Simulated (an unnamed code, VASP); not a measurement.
# One calculation of SiC, two programs

```
Si C
1.0
     3.10676    0.00000    0.00000
    -1.55338    2.65724    0.00000
     0.00000    0.00000    5.03515
Si C
2 2
Direct
  0.33333 0.66667 0.99959
  0.66667 0.33333 0.49959
  0.33333 0.66667 0.37541
  0.66667 0.33333 0.87541
```

Change from the starting cell: strained cell.

Alike in both runs: task relaxation of the atoms; functional PBEsol; k mesh 8 × 8 × 6; occupations gaussian, width 0.02 eV; no spin polarisation.

|  | VASP | unnamed code |
| --- | --- | --- |
| version | VASP 6.6.1 | unnamed code |
| potentials or method | VASP PAW PBE potentials, release 64 (Si, C) | scalar-relativistic, plane waves, PAW |
| plane-wave cutoff (eV) | 520 | 420 |
| valence electrons in the cell | 16 | 16 |

The unnamed code gave:

| Item | Value |
| --- | --- |
| gap on the k mesh at the Fermi level, each at its own relaxed structure (eV) | 2.36 |

Which values does VASP return?

gap on the k mesh at the Fermi level, each at its own relaxed structure (eV): 2.35.

VASP's potentials were made for PBE, not for PBEsol, and the unnamed code warns of the same on its side. The unnamed code's warnings: stress scf threshold loose.

Time and hardware:

|  | VASP | unnamed code |
| --- | --- | --- |
| wall time | not given | 3.1 s |
| run on | 1 core | 8 threads |
| processor | Intel Xeon 8259CL | AMD EPYC 7R43 (Zen 3) |
| launch command | `mpirun -np 1 vasp_std > vasp.out` | `dft run input.yaml --threads 8 --pin off --max-ram 22528MiB --backend cpu --events-out ev --progress --plain --runs-dir out` |

Each run was timed once on a host shared with other jobs, which can slow it. The unnamed code's time covers its whole relaxation, of 5 steps. The unnamed code was a development build. These times show the scale of the cost.
